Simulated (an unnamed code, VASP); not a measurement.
# Sb in VASP and in the unnamed code

```
CELL_PARAMETERS angstrom
10.26154 0.00000 0.00000
0.00000 10.26154 0.00000
0.00000 0.00000 3.05962
ATOMIC_POSITIONS crystal
Sb 0.19583 0.92358 0.00000
Sb 0.07642 0.19583 0.00000
Sb 0.42358 0.69583 0.00000
Sb 0.92358 0.80417 0.00000
Sb 0.57642 0.30417 0.00000
Sb 0.30417 0.42358 0.00000
Sb 0.69583 0.57642 0.00000
Sb 0.80417 0.07642 0.00000
Sb 0.00000 0.50000 0.00000
Sb 0.50000 0.00000 0.00000
```

Alike in both runs: functional PBE; k mesh 2 × 2 × 6; occupations gaussian, width 0.1 eV; no spin polarisation.

The unnamed code relaxed the structure, and its values are those at the end. VASP's run is a single point on that final structure, the one shown.

|  | VASP | unnamed code |
| --- | --- | --- |
| version | VASP 6.6.1 | unnamed code |
| potentials or method | VASP PAW PBE potentials, release 64 (Sb), cutoff 500 eV | scalar-relativistic, plane waves, PAW |
| valence electrons in the cell | 50 | 150 |

```csv
,VASP,unnamed code,unnamed code less VASP
gap on the k mesh at the Fermi level (eV),none,none,-
pressure (GPa),0.1,0.1,+0.02
rms of the force components (eV/Å),0.009,0.015,+0.0060
```

A gap of «none» marks a metal or a gap that the smearing closes. VASP's potentials hold 50 valence electrons a cell and the unnamed code's 150, so a difference there can come from the potentials and not from the codes.

Spin-orbit coupling is off throughout.

Run times:

- unnamed code: 139 s of wall time on 1 thread of an Intel Xeon Platinum 8488C (Sapphire Rapids), started by `dft run input.yaml --threads 1 --pin off --max-ram 2560MiB --backend cpu --events-out ev --progress --plain --runs-dir out`.

Each run was timed once on a host shared with other jobs, which can slow it. The unnamed code's time covers its whole relaxation, of 6 steps. The unnamed code was a development build.
